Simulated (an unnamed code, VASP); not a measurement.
## One calculation of O, two programs

```
O
1.0
     2.42097   -1.60008    0.00000
     2.42097    1.60008    0.00000
     0.00000    0.00000    6.52711
O
4
Cartesian
  2.4210 -1.1201 0.7637
  2.4210 -0.4800 4.0272
  2.4210 1.1201 5.7634
  2.4210 0.4800 2.4999
```

Alike in both runs: task relaxation of cell and atoms; functional PBE; k mesh 6 × 6 × 4; occupations gaussian, width 0.1 eV; no spin polarisation.

|  | VASP | unnamed code |
| --- | --- | --- |
| version | VASP 6.6.1 | unnamed code |
| potentials or method | VASP PAW PBE potentials, release 64 (O), cutoff 600 eV | scalar-relativistic, plane waves, PAW |
| valence electrons in the cell | 24 | 24 |

```csv
,VASP,unnamed code,unnamed code less VASP
relaxed volume (Å³/atom),15.08,12.58,-2.501
relaxed cell length with the largest relative difference (Å),3.238,2.393,-0.8457
```

One of these differences is far larger than is usual between the two programs; its cause wasn't traced.

The k mesh is coarse, so the values compare programs but aren't converged. Noted on VASP's run: spin is off for a triplet molecule; the volume moved by over 15 %.
